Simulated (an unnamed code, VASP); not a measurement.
# One calculation of Sc, two programs

The input INCAR:

```
SYSTEM = Sc
  PREC = Accurate
  ENCUT = 520
  EDIFF = 1E-6
  ISMEAR = -1
  SIGMA = 0.1
  LREAL = .FALSE.
  LASPH = .TRUE.
  NELM = 100
  ALGO = Normal
  ISIF = 2
  LWAVE = .FALSE.
  LCHARG = .TRUE.
  GGA = B5
  ALDAX = 1.0
  AGGAX = 1.0
  AGGAC = 1.0
  ALDAC = 0.0
  LELF = .TRUE.
  LVHAR = .TRUE.
  NBANDS = 30
```

KPOINTS

```
regular mesh
0
G
  12 12 4
  0 0 0
```

File POSCAR:

```
Sc
1.0
    3.2663378745      0.0000000000      0.0000000000
   -1.6331689372      2.8287315766      0.0000000000
    0.0000000000      0.0000000000     10.4119687574
Sc
4
Direct
    0.0000000000      1.0000000000      1.0000000000
    0.0000000000      1.0000000000      0.5000000000
    0.3333333333      0.6666666667      0.2500000000
    0.6666666667      0.3333333333      0.7500000000
```

Input for the unnamed code:

```yaml
crystal:
  lattice:
    - [3.2663378745, 0.0, 0.0]
    - [-1.6331689372, 2.8287315766, 0.0]
    - [0.0, 0.0, 10.4119687574]
  atoms:
    - { symbol: Sc, position: [0.0, 1.0, 1.0] }
    - { symbol: Sc, position: [0.0, 1.0, 0.5] }
    - { symbol: Sc, position: [0.3333333333, 0.6666666667, 0.25] }
    - { symbol: Sc, position: [0.6666666667, 0.3333333333, 0.75] }
hamiltonian:
  xc: blyp
  pseudopotentials:
    kind: paw
    paw:
      Sc: "pseudopotentials/Sc.paw"
basis:
  ecutwfc: 420
  fft_grid_basis: typed
kpoints:
  mp_grid: { grid: [12, 12, 4], shift: [0, 0, 0] }
magnetization:
  spin_polarized: false
scf:
  occupations: { method: fermi_dirac, width: 0.1 }
  lower_state_search: "off"
output:
  stress: true
```

Alike in both runs: task single point; functional BLYP; k mesh 12 × 12 × 4; occupations fermi-dirac, width 0.1 eV; no spin polarisation.

|  | VASP | unnamed code |
| --- | --- | --- |
| version | VASP 6.6.1 | unnamed code |
| potentials or method | VASP PAW PBE potentials, release 64 (Sc_sv) | plane waves (420 eV) with PAW, scalar-relativistic |
| plane-wave cutoff (eV) | 520 | 420 |
| valence electrons in the cell | 44 | 44 |

```csv
,VASP,unnamed code,unnamed code less VASP
pressure (GPa),2.2,2.1,-0.02
"traceless stress, the component that is largest in VASP (GPa)",0.06,0.05,-0.007
```

VASP's potentials were made for PBE, not for BLYP. The functional is the same, so the differences come from potentials, cutoffs and numerics.

Time and hardware:

|  | unnamed code | VASP |
| --- | --- | --- |
| wall time | 5.3 s | not given |
| run on | 2 threads | 1 core |
| processor | Arm Neoverse V1 | Intel Xeon Platinum 8488C (Sapphire Rapids) |
| launch command | not recorded | `mpirun -np 1 vasp_std > vasp.out` |

Each time is that of a single run on a host shared with other jobs, which can slow it. A time includes anything else that the run computed. The unnamed code was a development build.
